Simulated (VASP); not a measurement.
B16CN16O: single point with PBE

B16CN16O, a slab with vacuum:

```
B N C O
1.0
    10.04000    0.00000    0.00000
    -5.02000    8.69490    0.00000
     0.00000    0.00000   11.00000
B N C O
16 16 1 1
Direct
  0.00002 0.00035 0.08057
  0.00001 0.25039 0.08079
  0.00000 0.50038 0.08071
  0.00001 0.75034 0.08053
  0.25001 0.00035 0.08065
  0.25001 0.25037 0.08070
  0.24998 0.50037 0.08078
  0.24998 0.75036 0.08075
  0.50000 0.00037 0.08081
  0.50002 0.25036 0.08069
  0.50002 0.50036 0.08059
  0.49998 0.75036 0.08081
  0.75001 0.00039 0.08081
  0.75001 0.25039 0.08078
  0.75003 0.50037 0.08056
  0.75005 0.75033 0.08054
  0.16668 0.08370 0.08065
  0.16667 0.33370 0.08077
  0.16667 0.58370 0.08075
  0.16668 0.83370 0.08059
  0.41668 0.08370 0.08073
  0.41667 0.33370 0.08066
  0.41668 0.58370 0.08080
  0.41667 0.83370 0.08083
  0.66667 0.08370 0.08085
  0.66667 0.33370 0.08069
  0.66667 0.58369 0.08036
  0.66668 0.83369 0.08092
  0.91667 0.08370 0.08080
  0.91667 0.33370 0.08078
  0.91667 0.58370 0.08048
  0.91669 0.83371 0.08032
  0.78293 0.76063 0.41540
  0.72299 0.81151 0.46981
```

- Program: VASP 6.6.1
- Task: single point
- Functional: PBE
- Potentials or basis: VASP PAW PBE potentials, release 64 (B, N, C, O)
- Cutoff: 520 eV
- k mesh: 1 × 1 × 1
- Occupations: gaussian, width 0.05 eV
- Spin: no spin polarisation
- Dipole correction: no
- Further INCAR settings: LREAL = Auto; ALGO = Normal; EDIFF = 1e-06; NBANDS = 92; NELMDL = -8

```yaml
Largest_force: 0.943 eV/Å
Band_gap_on_the_k_mesh: 4.60 eV
```

Forces on the atoms (eV/Å):
```
B    0.001 -0.009 -0.001
B    0.000 -0.003  0.001
B   -0.005  0.001  0.000
B   -0.009 -0.001  0.007
B   -0.002 -0.002  0.001
B    0.001 -0.003  0.000
B    0.003  0.000  0.001
B    0.001  0.001 -0.001
B    0.003 -0.002  0.001
B    0.001  0.000  0.000
B    0.001  0.002 -0.001
B    0.005  0.001  0.004
B    0.000 -0.006  0.002
B    0.000 -0.002  0.001
B    0.003  0.004  0.004
B    0.002  0.004 -0.005
N    0.000  0.004 -0.001
N   -0.001  0.001  0.000
N    0.000  0.000  0.001
N    0.002  0.001  0.001
N   -0.001  0.001  0.000
N   -0.001  0.001  0.000
N   -0.002 -0.002 -0.001
N   -0.003  0.000 -0.001
N   -0.001  0.003 -0.001
N   -0.001  0.000 -0.001
N   -0.002 -0.002  0.003
N    0.000  0.000  0.002
N    0.000  0.004  0.001
N    0.001  0.001  0.000
N    0.003 -0.001 -0.004
N   -0.001  0.004 -0.008
C    0.712 -0.370 -0.495
O   -0.712  0.368  0.493
```

Levels at points of the mesh, in eV from the valence-band top:
```csv
k point,band 67,band 68,band 69,band 70,band 71,band 72
"(0.00, 0.00, 0.00)",0.00,0.00,0.00,4.60,4.61,5.50
```

Run time: 6.6 min on 1 thread of Intel Xeon 8481C, on a shared host, peak memory 1 GiB.

Caveat: the k points lie up to 0.72 Å⁻¹ apart; there is no dipole correction, which matters where the two faces differ.
